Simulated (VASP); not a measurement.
Na: single point with PBEsol+D3(BJ)

Crystal: Na.

```
Na
1.0
    -2.14100    2.14100    2.14100
     2.14100   -2.14100    2.14100
     2.14100    2.14100   -2.14100
Na
1
Direct
  0.00000 0.00000 0.00000
```

* Program: VASP 6.6.1
* Task: single point
* Functional: PBEsol
* Dispersion: D3(BJ)
* Potentials or basis: VASP PAW PBE potentials, release 64 (Na_pv)
* Cutoff: 500 eV
* k mesh: 6 × 6 × 6
* Occupations: gaussian, width 0.1 eV
* Spin: no spin polarisation
* Dipole correction: no
* Further INCAR settings: ALGO = Normal; EDIFF = 1e-06; NBANDS = 10

The pressure is -1.1 GPa, the band gap on the k mesh is zero (an odd number of electrons rules out a gap without spin polarisation) and the dispersion energy per atom is -0.145 eV.

Levels at points of the mesh, in eV from the Fermi level:
```csv
k point,band 1,band 2,band 3,band 4,band 5,band 6,band 7
"(0.00, 0.00, 0.00)",-24.86,-24.86,-24.86,-3.18,11.34,11.34,11.34
"(0.50, 0.00, 0.00)",-24.89,-24.87,-24.86,0.71,1.14,7.94,8.75
"(0.50, 0.50, 0.50)",-24.88,-24.88,-24.88,4.40,4.40,4.67,4.67
```

It took 4.4 s on 1 thread of Intel Xeon 8481C (shared host), peak memory 0.15 GiB.

Caveat: the PAW data sets were made with another functional, which shifts forces and pressure a little.
